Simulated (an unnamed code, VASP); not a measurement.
**One calculation of MgSi, two programs**

Contents of INCAR:

```
PREC = Accurate
ENCUT = 600
EDIFF = 1E-6
ISMEAR = 1
SIGMA = 0.1
LREAL = F
LASPH = T
NELM = 120
ALGO = Normal
ISIF = 2
LWAVE = F
LCHARG = F
GGA = CA
NBANDS = 14
GGA_COMPAT = F
```

KPOINTS

```
regular mesh
0
Gamma
  6 7 6
```

The input POSCAR:

```
MgSi
1.0
    4.4447500000      0.0000000000      0.0000000000
    0.0000000000      3.6176700000      0.0000000000
   -1.8315000000      0.0000000000      4.7911300000
Mg Si
2 2
Direct
    0.6594200000      0.7500000000      0.2834800000
    0.3405800000      0.2500000000      0.7165200000
    0.1234600000      0.2500000000      0.1531400000
    0.8765400000      0.7500000000      0.8468600000
```

Input for the unnamed code:

```yaml
crystal:
  lattice:
    - [4.44475, 0.0, 0.0]
    - [0.0, 3.61767, 0.0]
    - [-1.8315, 0.0, 4.79113]
  atoms:
    - { symbol: Mg, position: [0.65942, 0.75, 0.28348] }
    - { symbol: Mg, position: [0.34058, 0.25, 0.71652] }
    - { symbol: Si, position: [0.12346, 0.25, 0.15314] }
    - { symbol: Si, position: [0.87654, 0.75, 0.84686] }
kpoints:
  mp_grid:
    grid: [6, 7, 6]
hamiltonian:
  xc: lda
  pseudopotentials:
    kind: paw
scf:
  convergence:
    dr2_threshold: 1.0e-10
  occupations:
    method: cold
    width: 0.1
output:
  forces: true
  stress: true
  eigenvalues: true
```

Alike in both runs: task single point; functional LDA; k mesh 6 × 7 × 6; no spin polarisation.

|  | VASP | unnamed code |
| --- | --- | --- |
| version | VASP 6.6.1 | unnamed code |
| potentials or method | VASP PAW LDA potentials, release 64 (Mg, Si) | plane waves, PAW |
| plane-wave cutoff (eV) | 600 | 420 |
| occupations | methfessel-paxton of order 1, width 0.1 eV | cold, width 0.1 eV |
| valence electrons in the cell | 12 | 28 |

The unnamed code gave:

- gap on the k mesh at the Fermi level (eV): none
- pressure (GPa): -2.9
- traceless stress, the component that is largest in VASP (GPa): -0.47
- rms of the force components (eV/Å): 0.042

Question: Which values does VASP return?

Answer: gap on the k mesh at the Fermi level (eV): none; pressure (GPa): -3.2; traceless stress, the component that is largest in VASP (GPa): -0.52; rms of the force components (eV/Å): 0.042.

LDA's correlation is that of Perdew and Zunger in VASP and of Perdew and Wang (1992) in the unnamed code. Atom by atom the forces differ by 0.002 eV/Å (rms over components). A gap of «none» marks a metal or a gap that the smearing closes. VASP's potentials hold 12 valence electrons a cell and the unnamed code's 28, so a difference there can come from the potentials and not from the codes.
